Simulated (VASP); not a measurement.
# Hg2Te2O in VASP: notebook

Hg2Te2O is run at these levels: r2SCAN; tasks: single point.

Program: VASP 6.6.1. These are calculated values, not measurements. Logs are shortened: lines on timing, memory, paths and dates and some standing lists are left out, and cuts for length are marked.

**1. The cell of the first run**

The cell holds a slab with vacuum, 5 atoms: a = 4.581 Å, b = 4.581 Å, c = 19.858 Å, α = 90.00°, β = 90.00°, γ = 96.66°.

**2. Single point, r2SCAN**

POSCAR reads:

```
Hg2Te2O
1.0
    4.5807370000      0.0000000000      0.0000000000
   -0.5308662535      4.5498716997      0.0000000000
    0.0000000000      0.0000000000     19.8581433571
Hg Te O
2 2 1
Direct
    0.3442172841      0.6557827159      0.4523112396
    0.1365069963      0.8634930037      0.5921068826
    0.0000000000      0.0000000000      0.3474645074
    0.7922897122      0.2077102878      0.4872601504
    0.4303485589      0.5696514411      0.5639024393
```

INCAR.step1 reads:

```
SYSTEM = Hg2Te2O
  PREC = Accurate
  ENCUT = 580
  ISMEAR = 1
  SIGMA = 0.1
  LREAL = .FALSE.
  LASPH = .TRUE.
  NELM = 120
  LDIPOL = .TRUE.
  IDIPOL = 3
  DIPOL = 0.5 0.5 0.489
  NBANDS = 29
  GGA = PE
  ALGO = Normal
  EDIFF = 1E-5
  LWAVE = .TRUE.
  LCHARG = .FALSE.
  GGA_COMPAT = .FALSE.
  NELMDL = -8
```

INCAR.step2 reads:

```
SYSTEM = Hg2Te2O
  PREC = Accurate
  ENCUT = 580
  EDIFF = 1E-6
  ISMEAR = 1
  SIGMA = 0.1
  LREAL = .FALSE.
  LASPH = .TRUE.
  NELM = 120
  ALGO = Normal
  ISIF = 2
  LWAVE = .FALSE.
  LCHARG = .TRUE.
  LDIPOL = .TRUE.
  IDIPOL = 3
  DIPOL = 0.5 0.5 0.489
  METAGGA = R2SCAN
  LMIXTAU = .TRUE.
  LELF = .TRUE.
  LVHAR = .TRUE.
  LVACPOTAV = .TRUE.
  NBANDS = 29
  ISTART = 1
  GGA_COMPAT = .FALSE.
```

KPOINTS reads:

```
Automatic mesh
0
G
  3 3 1
  0 0 0
```

Potentials or basis: VASP PAW PBE potentials, release 64 (Hg, Te, O).

Started as:

```console
$ cat potpaw_PBE.64/Hg/POTCAR potpaw_PBE.64/Te/POTCAR potpaw_PBE.64/O/POTCAR > POTCAR
$ cp INCAR.step1 INCAR
$ mpirun -np 1 vasp_std > vasp.out
$ cp INCAR.step2 INCAR
$ mpirun -np 1 vasp_std > vasp.out
```

OUTCAR:

```text
SYSTEM = Hg2Te2O
   PREC = Accurate
   ENCUT = 580
   EDIFF = 1E-6
   ISMEAR = 1
   LREAL = .FALSE.
   LASPH = .TRUE.
   NELM = 120
   ISIF = 2
   METAGGA = R2SCAN
   ISTART = 1

 ion  position               nearest neighbor table
   1  0.344  0.656  0.452-   5 2.29   2 3.12   4 3.14   4 3.14   4 3.14   3 3.14
   2  0.137  0.863  0.592-   5 2.09   1 3.12   4 3.14
   3  0.000  0.000  0.347-   4 3.12   1 3.14
   4  0.792  0.208  0.487-   3 3.12   1 3.14   1 3.14   1 3.14   2 3.14
   5  0.430  0.570  0.564-   2 2.09   1 2.29

  LATTYP: Found a base centered orthorhombic cell.
 ALAT       =     6.0912055906
 B/A-ratio  =     1.1234609657
 C/A-ratio  =     3.2601334927

  Lattice vectors:

 A1 = (   4.5807370000,   0.0000000000,   0.0000000000)
 A2 = (  -0.5308662535,   4.5498716997,   0.0000000000)
 A3 = (   0.0000000000,   0.0000000000,  19.8581433571)

Analysis of symmetry for initial positions (statically):
=====================================================================
 Subroutine PRICEL returns:
 Original cell was already a primitive cell.

 Routine SETGRP: Setting up the symmetry group for a
 base centered orthorhombic supercell.

 Subroutine GETGRP returns: Found  2 space group operations
 (whereof  2 operations were pure point group operations)
 out of a pool of  8 trial point group operations.

The static configuration has the point symmetry C_1h.

Analysis of symmetry for dynamics (positions and initial velocities):
=====================================================================
 Subroutine PRICEL returns:
 Original cell was already a primitive cell.

 Routine SETGRP: Setting up the symmetry group for a
 base centered orthorhombic supercell.

 Subroutine GETGRP returns: Found  2 space group operations
 (whereof  2 operations were pure point group operations)
 out of a pool of  8 trial point group operations.

The dynamic configuration has the point symmetry C_1h.

 Subroutine INISYM returns: Found  2 space group operations
 (whereof  2 operations are pure point group operations),
 and found     1 'primitive' translations

----------------------------------------------------------------------------------------

                                     Primitive cell

  volume of cell :     413.8788

  direct lattice vectors                    reciprocal lattice vectors
[... 74 lines left out ...]
   EDIFFG = 0.1E-04   stopping-criterion for IOM
   NSW    =      0    number of steps for IOM
   IBRION =     -1    ionic relax: 0-MD 1-quasi-New 2-CG
   NFREE  =      0    steps in history (QN), initial steepest desc. (CG)
   ISIF   =      2    stress and relaxation
   ISYM   =      2    0-nonsym 1-usesym 2-fastsym
   POTIM  = 0.5000    time-step for ionic-motion
   TEBEG  =    0.0;   TEEND  =   0.0 temperature during run
   PSTRESS=    0.0 pullay stress
   NELECT =      42.0000    total number of electrons
   NUPDOWN=      -1.0000    fix difference up-down
   EMIN   =  10.00;   EMAX   =-10.00  energy-range for DOS
   EFERMI =   0.00;   METHOD = LEGACY
   ISMEAR =     1;   SIGMA  =   0.10  broadening in eV -4-tet -1-fermi 0-gaus
   EFERMI_NEDOS =   21; number of points for ismear=-14 and -15
   IALGO  =     38    algorithm
   IMIX   =      4    mixing-type and parameters
     AMIX     =   0.40;   BMIX     =  1.00
     AMIX_MAG =   1.60;   BMIX_MAG =  1.00
  volume/ion in A,a.u.               =      82.78       558.60
  Fermi-wavevector in a.u.,A,eV,Ry     =   0.763602  1.442998  7.933388  0.583088
  Thomas-Fermi vector in A             =   1.863320
   LORBIT       =      0    0 simple, 1 ext, 2 COOP (PROOUT), +10 PAW based schemes
   METAGGA = R2SCAN    functional components
   LHFCALC =     F    Hartree Fock is set to
   AEXX    =    0.0000 exact exchange contribution
   IVDW    =     0    specifies the selected vdW correction
   LEPSILON=     F    determine dielectric tensor
   LRPA    =     F    only Hartree local field effects (RPA)
 non-spin polarized calculation
 Methfessel and Paxton  Order N= 1 SIGMA  =   0.10
  energy-cutoff  :      580.00
  volume of cell :      413.88
 maximum number of plane-waves:     13178
   NGX = 17   NGY = 17   NGZ = 77

 number of electron      42.0000008 magnetization

 dipolmoment           0.000000      0.000000     -0.057742 electrons x Angstroem

 Free energy of the ion-electron system (eV)
  ---------------------------------------------------
  ext. energy  EPLUGINS =         0.00000000
  ---------------------------------------------------
  free energy    TOTEN  =      -153.27097038 eV

  energy without entropy =     -153.27975596  energy(sigma->0) =     -153.27389891

 E-fermi :  -2.5213     XC(G=0):  -3.8187

 val. band max:       -2.5597479502   @ k =   0.0000   0.0000   0.0000
 cond. band min:      -2.4218468536   @ k =   0.0000   0.0000   0.0000
 fundamental gap:      0.1379010966
 Fermi energy:        -2.5213102492

 k-point     1 :       0.0000    0.0000    0.0000
  band No.  band energies     occupation
      1     -20.3770      2.00000
      2     -14.0720      2.00000
      3     -12.4680      2.00000
      4      -9.3695      2.00000
      5      -9.3349      2.00000
      6      -9.1159      2.00000
[... 117 lines left out ...]
     28       3.8809      0.00000
     29       4.2382      0.00000

------------------------ aborting loop because EDIFF is reached ----------------------------------------

  FORCE on cell =-STRESS in cart. coord.  units (eV):
  Direction    XX          YY          ZZ          XY          YZ          ZX
  --------------------------------------------------------------------------------------
  -------------------------------------------------------------------------------------
  Total       -2.5263075     -2.1364704     -7.1865631      1.6705799      0.9606682     -1.0792745
  in kB       -9.7796575     -8.2705484    -27.8200993      6.4670272      3.7188688     -4.1780089
  external PRESSURE =     -15.2901017 kB  Pullay stress =       0.0000000 kB

 VOLUME and BASIS-vectors are now :
 -----------------------------------------------------------------------------
  energy-cutoff  :      580.00
  volume of cell :      413.88
      direct lattice vectors                 reciprocal lattice vectors
     4.580737000  0.000000000  0.000000000     0.218305482  0.025471271  0.000000000
    -0.530866254  4.549871700  0.000000000     0.000000000  0.219786417  0.000000000
     0.000000000  0.000000000 19.858143357     0.000000000  0.000000000  0.050357175

 POSITION                                       TOTAL-FORCE (eV/Angst)
 -----------------------------------------------------------------------------------
      1.22864      2.98373      8.98206        -0.336100      0.299165     -0.613223
      0.16690      3.92878     11.75814        -0.449821      0.400389     -0.673275
      0.00000      0.00000      6.90000         0.226082     -0.201237      2.212279
      3.51900      0.94506      9.67608         0.393777     -0.350504     -0.916332
      1.66890      2.59184     11.19806         0.166062     -0.147813     -0.009449
 -----------------------------------------------------------------------------------
    total drift:                                0.000561     -0.000499      0.000398

  FREE ENERGIE OF THE ION-ELECTRON SYSTEM (eV)
  ---------------------------------------------------
  free  energy   TOTEN  =      -153.2709703836 eV

  energy  without entropy=     -153.2797559572  energy(sigma->0) =     -153.27389891

 vacuum level on the upper side and lower side of the slab         2.239         2.741
```

OUTCAR.step1:

```text
SYSTEM = Hg2Te2O
   PREC = Accurate
   ENCUT = 580
   ISMEAR = 1
   LREAL = .FALSE.
   LASPH = .TRUE.
   NELM = 120
[... 346 lines left out ...]
      3.51900      0.94506      9.67608         0.351357     -0.312745     -0.857467
      1.66890      2.59184     11.19806         0.426678     -0.379789     -0.000835
 -----------------------------------------------------------------------------------
    total drift:                                0.000454     -0.000404      0.000135

  FREE ENERGIE OF THE ION-ELECTRON SYSTEM (eV)
  ---------------------------------------------------
  free  energy   TOTEN  =        -9.6263691392 eV

  energy  without entropy=       -9.6350324521  energy(sigma->0) =       -9.62925691

 vacuum level on the upper side and lower side of the slab         2.037         2.372
```

OSZICAR.step1:

```text
N       E                     dE             d eps       ncg     rms          rms(c)
DAV:   1     0.325312882449E+03    0.32531E+03   -0.15943E+04   232   0.120E+03
DAV:   2     0.276263765579E+02   -0.29769E+03   -0.28504E+03   307   0.244E+02
DAV:   3    -0.115824437631E+02   -0.39209E+02   -0.38623E+02   291   0.879E+01
[... 19 lines left out ...]
DAV:  23    -0.962630270930E+01   -0.50144E-04   -0.25425E-05   217   0.203E-02    0.491E-03
DAV:  24    -0.962632154668E+01   -0.18837E-04   -0.37395E-06   185   0.988E-03    0.565E-03
DAV:  25    -0.962633953196E+01   -0.17985E-04   -0.10707E-06   164   0.500E-03    0.405E-03
DAV:  26    -0.962636345607E+01   -0.23924E-04   -0.29435E-06   198   0.626E-03    0.352E-03
DAV:  27    -0.962636913923E+01   -0.56832E-05   -0.31842E-07   171   0.357E-03
   1 F= -.96263691E+01 E0= -.96292569E+01  d E =0.866331E-02
```

It took 18 min on 1 thread of Intel Xeon 8259CL, shared host; peak memory 0.56 GiB.

What came out:

| Item | Value |
| --- | --- |
| Free energy | -153.2710 eV |
| Largest force | 2.233 eV/Å |
| Band gap on the k mesh | 0.14 eV |

Forces on the atoms (eV/Å):
```
Hg  -0.336  0.299 -0.613
Hg  -0.450  0.400 -0.673
Te   0.226 -0.201  2.212
Te   0.394 -0.351 -0.916
O    0.166 -0.148 -0.009
```

Caveat: the k points lie up to 0.46 Å⁻¹ apart; the PAW data sets were made with another functional, which shifts forces and pressure a little; spin-orbit coupling is left out, which moves the levels of the heavy elements.

**3. Single point, r2SCAN**

Changes to POSCAR since step 2:

```diff
@@ -12,2 +12,2 @@
     0.7922897122      0.2077102878      0.4872601504
-    0.4303485589      0.5696514411      0.5639024393
+    0.7502114870      1.2497885130      0.5802745955
```

INCAR.step1 reads:

```
PREC = Accurate ; ENCUT = 580
ISMEAR = 1 ; SIGMA = 0.1
LREAL = F ; LASPH = T
NELM = 120 ; LDIPOL = T
IDIPOL = 3 ; DIPOL = 0.5 0.5 0.492
NBANDS = 29 ; GGA = PE
ALGO = Normal ; EDIFF = 1E-5
LWAVE = T ; LCHARG = F
GGA_COMPAT = F ; NELMDL = -8
```

INCAR.step2 reads:

```
PREC = Accurate ; ENCUT = 580
EDIFF = 1E-6 ; ISMEAR = 1
SIGMA = 0.1 ; LREAL = F
LASPH = T ; NELM = 120
ALGO = Normal ; ISIF = 2
LWAVE = F ; LCHARG = F
LDIPOL = T ; IDIPOL = 3
DIPOL = 0.5 0.5 0.492 ; METAGGA = R2SCAN
LMIXTAU = T ; NBANDS = 29
ISTART = 1 ; GGA_COMPAT = F
```

KPOINTS reads:

```
Automatic mesh
0
Gamma
  3 3 1
```

Potentials or basis: VASP PAW PBE potentials, release 64 (Hg, Te, O).

Started as:

```console
$ cat potpaw_PBE.64/Hg/POTCAR potpaw_PBE.64/Te/POTCAR potpaw_PBE.64/O/POTCAR > POTCAR
$ cp INCAR.step1 INCAR
$ mpirun -np 1 vasp_std > vasp.out
$ cp INCAR.step2 INCAR
$ mpirun -np 1 vasp_std > vasp.out
```

OUTCAR:

```text
PREC = Accurate
   ENCUT = 580
   EDIFF = 1E-6
   ISMEAR = 1
   LREAL = F
   LASPH = T
   NELM = 120
   ISIF = 2
   METAGGA = R2SCAN
   ISTART = 1

 ion  position               nearest neighbor table
   1  0.344  0.656  0.452-   2 3.12   4 3.14   4 3.14   4 3.14   3 3.14
   2  0.137  0.863  0.592-   5 2.65   1 3.12   4 3.14
   3  0.000  0.000  0.347-   4 3.12   1 3.14
   4  0.792  0.208  0.487-   5 1.87   3 3.12   1 3.14   1 3.14   1 3.14   2 3.14
   5  0.750  0.250  0.580-   4 1.87   2 2.65

  LATTYP: Found a base centered orthorhombic cell.
 ALAT       =     6.0912055906
 B/A-ratio  =     1.1234609657
 C/A-ratio  =     3.2601334927
[... 312 lines left out ...]
  -------------------------------------------------------------------------------------
  Total       -2.2235125     -2.2894969     -1.8481734     -0.2827646      0.8067795     -0.9063791
  in kB       -8.6074997     -8.8629335     -7.1545143     -1.0946177      3.1231462     -3.5087088
  external PRESSURE =      -8.2083158 kB  Pullay stress =       0.0000000 kB

 VOLUME and BASIS-vectors are now :
 -----------------------------------------------------------------------------
  energy-cutoff  :      580.00
  volume of cell :      413.88
      direct lattice vectors                 reciprocal lattice vectors
     4.580737000  0.000000000  0.000000000     0.218305482  0.025471271  0.000000000
    -0.530866254  4.549871700  0.000000000     0.000000000  0.219786417  0.000000000
     0.000000000  0.000000000 19.858143357     0.000000000  0.000000000  0.050357175

 POSITION                                       TOTAL-FORCE (eV/Angst)
 -----------------------------------------------------------------------------------
      1.22864      2.98373      8.98206        -0.077791      0.069242     -0.151595
      0.16690      3.92878     11.75814         0.405862     -0.361260     -0.183482
      0.00000      0.00000      6.90000         0.641134     -0.570677      0.567670
      3.51900      0.94506      9.67608        -0.955736      0.850707     -0.267528
      3.30392      1.13651     11.52318        -0.013468      0.011988      0.034936
 -----------------------------------------------------------------------------------
    total drift:                                0.000048     -0.000043     -0.000073

  FREE ENERGIE OF THE ION-ELECTRON SYSTEM (eV)
  ---------------------------------------------------
  free  energy   TOTEN  =      -153.7228649419 eV

  energy  without entropy=     -153.7144261589  energy(sigma->0) =     -153.72005201

 vacuum level on the upper side and lower side of the slab         2.617         2.722
```

OUTCAR.step1:

```text
PREC = Accurate
   ENCUT = 580
   ISMEAR = 1
   LREAL = F
   LASPH = T
   NELM = 120
   GGA = PE
[... 345 lines left out ...]
      3.51900      0.94506      9.67608        -0.817362      0.727540     -0.778469
      3.30392      1.13651     11.52318        -0.125697      0.111884      0.648513
 -----------------------------------------------------------------------------------
    total drift:                                0.000025     -0.000022      0.000360

  FREE ENERGIE OF THE ION-ELECTRON SYSTEM (eV)
  ---------------------------------------------------
  free  energy   TOTEN  =       -10.1537854731 eV

  energy  without entropy=      -10.1420714380  energy(sigma->0) =      -10.14988079

 vacuum level on the upper side and lower side of the slab         2.471         2.515
```

Run time: 14 min. Hardware: 1 thread of Intel Xeon 8259CL, shared host; peak memory 0.55 GiB.

Results:

| Property | Result |
| --- | --- |
| Free energy | -153.7229 eV |
| Largest force | 1.307 eV/Å |
| Band gap on the k mesh | zero (bands 21 and 22 overlap by 0.21 eV) |

Forces in eV/Å, atoms in the order of the input:
```
Hg  -0.078  0.069 -0.152
Hg   0.406 -0.361 -0.183
Te   0.641 -0.571  0.568
Te  -0.956  0.851 -0.268
O   -0.013  0.012  0.035
```

Caveat: the k points lie up to 0.46 Å⁻¹ apart; the PAW data sets were made with another functional, which shifts forces and pressure a little; spin-orbit coupling is left out, which moves the levels of the heavy elements.

The gap in the log of VASP goes by the Fermi energy; the results here count the filled bands.